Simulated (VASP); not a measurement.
The system is ZrSi3.

```
Zr Si
1.0
     3.91584    0.00000    0.00000
     0.00000    3.91584    0.00000
     0.00000    0.00000    3.91584
Zr Si
1 3
Cartesian
  0.0000 0.0000 0.0000
  0.0000 1.9579 1.9579
  1.9579 0.0000 1.9579
  1.9579 1.9579 0.0000
```

- Program: VASP 6.6.1
- Task: relaxation of cell and atoms
- Functional: PBE
- Potentials or basis: VASP PAW PBE potentials, release 64 (Zr_sv, Si)
- Cutoff: 500 eV
- k mesh: 9 × 9 × 9
- Occupations: fermi-dirac, width 0.0648 eV
- Spin: no spin polarisation

At the start: pressure 6.9 GPa; volume 15.01 Å³/atom.

Where does the relaxation end?

Over 3 steps the energy falls by 17.1 meV/atom and the volume is 15.85 Å³/atom (+5.6 %); space group Pm-3m (No. 221, to 0.1 Å) before and after.

The path:
```csv
step,energy change (eV),largest force (eV/Å),pressure (GPa),volume (Å³)
1,0.0000,0.0000,6.89,60.04
2,-0.0376,0.0000,-3.92,65.83
3,-0.0685,0.0000,-0.01,63.40
```

Final structure:
```yaml
crystal:
  lattice:
    - [3.98740, 0.00000, 0.00000]
    - [0.00000, 3.98740, 0.00000]
    - [0.00000, 0.00000, 3.98740]
  atoms:
    - { symbol: Zr, position: [0.00000, 0.00000, 0.00000] }
    - { symbol: Si, position: [0.00000, 0.50000, 0.50000] }
    - { symbol: Si, position: [0.50000, 0.00000, 0.50000] }
    - { symbol: Si, position: [0.50000, 0.50000, 0.00000] }
```

Timing: the PBE cell relaxation behind this (4 atoms in its input) took 83 s of wall time on one MPI rank of Intel Xeon 8481C. Launch command: `mpirun -np 1 vasp_std > vasp.out`. The host was shared with other jobs, which can slow a run.
